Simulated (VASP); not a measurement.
A run of VASP 6.6.1 is set up as follows.

The input INCAR:

```
SYSTEM = MoS2
PREC     = Accurate       ! precision mode
ENCUT    = 400            ! plane-wave cutoff, eV
EDIFF    = 1E-6           ! SCF threshold, eV
ISMEAR   = 0              ! smearing method
SIGMA    = 0.04           ! smearing width, eV
LREAL    = .FALSE.        ! projectors in reciprocal space
LASPH    = .TRUE.         ! aspherical terms in the spheres
NELM     = 120            ! most SCF steps
ALGO     = Normal         ! electronic algorithm
ISIF     = 2              ! what is computed and relaxed
LWAVE    = .FALSE.        ! write WAVECAR
LCHARG   = .TRUE.         ! write CHGCAR
LDIPOL   = .TRUE.       
IDIPOL   = 3            
DIPOL    = 0.5 0.5 0.377
GGA      = PS             ! functional
IVDW     = 13             ! dispersion correction
LELF     = .TRUE.         ! ELF
LVHAR    = .TRUE.       
LVACPOTAV= .TRUE.       
NBANDS   = 20             ! bands
GGA_COMPAT= .FALSE.      
NELMDL   = -8
```

KPOINTS

```
Automatic mesh
0
G
  12 12 1
  0 0 0
```

The input POSCAR:

```
MoS2
1.0
    3.1552993698      0.0000000000      0.0000000000
   -1.5776496849      2.7325694108      0.0000000000
    0.0000000000      0.0000000000     24.5200000000
S Mo
2 1
Direct
    0.6666666667      0.3333333333      0.3134562382
    0.6666666667      0.3333333333      0.4399237044
    0.3333333333      0.6666666667      0.3766736547
```

Potentials or basis: VASP PAW PBE potentials, release 64 (S, Mo_sv).

Launch:

```bash
$ cat potpaw_PBE.64/S/POTCAR potpaw_PBE.64/Mo_sv/POTCAR > POTCAR
$ mpirun -np 1 vasp_std > vasp.out
```

(1) Estimate the largest force.

(2) Estimate the band gap on the k mesh.

Results:

(1) 0.015 eV/Å.

(2) 1.75 eV, direct.

Caveat: the PAW data sets were made with another functional, which shifts forces and pressure a little.

Run time: the PBEsol+D4 single point behind this (3 atoms in its input) needed 2.5 min of wall time on one MPI rank of AMD EPYC 7R43 (Zen 3). The host was shared with other jobs.
